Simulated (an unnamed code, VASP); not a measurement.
ZrO2 in VASP and in the unnamed code

The input POSCAR:

```
ZrO2
1.0
    0.0000000000      2.5447135875      2.5447135875
    2.5892460753      0.0000000000      2.5447135875
    2.5892460753      2.5447135875      0.0000000000
Zr O
1 2
Direct
    0.0000000000      0.0000000000      0.0000000000
    0.2500000000      0.2500000000      0.2500000000
    0.7500000000      0.7500000000      0.7500000000
```

File INCAR.step1:

```
ALGO = Normal ; EDIFF = 1E-4
ENCUT = 520 ; GGA = PE
ISMEAR = 0 ; LASPH = T
LCHARG = F ; LREAL = F
LWAVE = T ; NBANDS = 19
NELM = 100 ; PREC = Accurate
SIGMA = 0.01
```

Contents of INCAR.step2:

```
ALGO = Normal ; EDIFF = 1E-6
ENCUT = 520 ; ISIF = 2
ISMEAR = 0 ; ISTART = 1
LASPH = T ; LCHARG = T
LELF = T ; LMIXTAU = T
LREAL = F ; LVHAR = T
LWAVE = F ; METAGGA = R2SCAN
NBANDS = 19 ; NELM = 100
PREC = Accurate ; SIGMA = 0.01
```

File KPOINTS:

```
k-points
0
Gamma
  8 8 8
```

Input for the unnamed code:

```yaml
crystal:
  lattice:
    - [0.0, 2.5447135875, 2.5447135875]
    - [2.5892460753, 0.0, 2.5447135875]
    - [2.5892460753, 2.5447135875, 0.0]
  atoms:
    - { symbol: Zr, position: [0.0, 0.0, 0.0] }
    - { symbol: O, position: [0.25, 0.25, 0.25] }
    - { symbol: O, position: [0.75, 0.75, 0.75] }
kpoints:
  mp_grid: { grid: [8, 8, 8] }
  band_path:
    path:
      - [0.0, 0.0, 0.0]
      - [0.5, 0.0, 0.5]
      - [0.625, 0.25, 0.625]
      - [0.375, 0.375, 0.75]
      - [0.5, 0.5, 0.5]
      - [0.5, 0.25, 0.75]
    npoints: 1
hamiltonian:
  xc: r2scan
scf:
  occupations: { method: fixed }
  n_extra_bands: 4
output:
  forces: true
  stress: true
  eigenvalues: true
```

Change from the starting cell: uniaxial_x strain +1.8%.

Alike in both runs: task single point; functional r2SCAN; k mesh 8 × 8 × 8; no spin polarisation.

|  | VASP | unnamed code |
| --- | --- | --- |
| version | VASP 6.6.1 | unnamed code |
| potentials or method | VASP PAW PBE potentials, release 64 (Zr_sv, O) | plane waves, PAW |
| plane-wave cutoff (eV) | 520 | 500 |
| occupations | gaussian, width 0.01 eV | fixed |
| valence electrons in the cell | 24 | 24 |

VASP gave:

| Quantity | Value |
| --- | --- |
| gap on the k mesh at the Fermi level (eV) | 3.67 |
| pressure (GPa) | -4.0 |
| traceless stress, the component that is largest in VASP (GPa) | -5.22 |

Estimate the unnamed code's values.

gap on the k mesh at the Fermi level (eV): 3.68; pressure (GPa): -4.3; traceless stress, the component that is largest in VASP (GPa): -5.23.

VASP's potentials were made for PBE, not for r2SCAN.
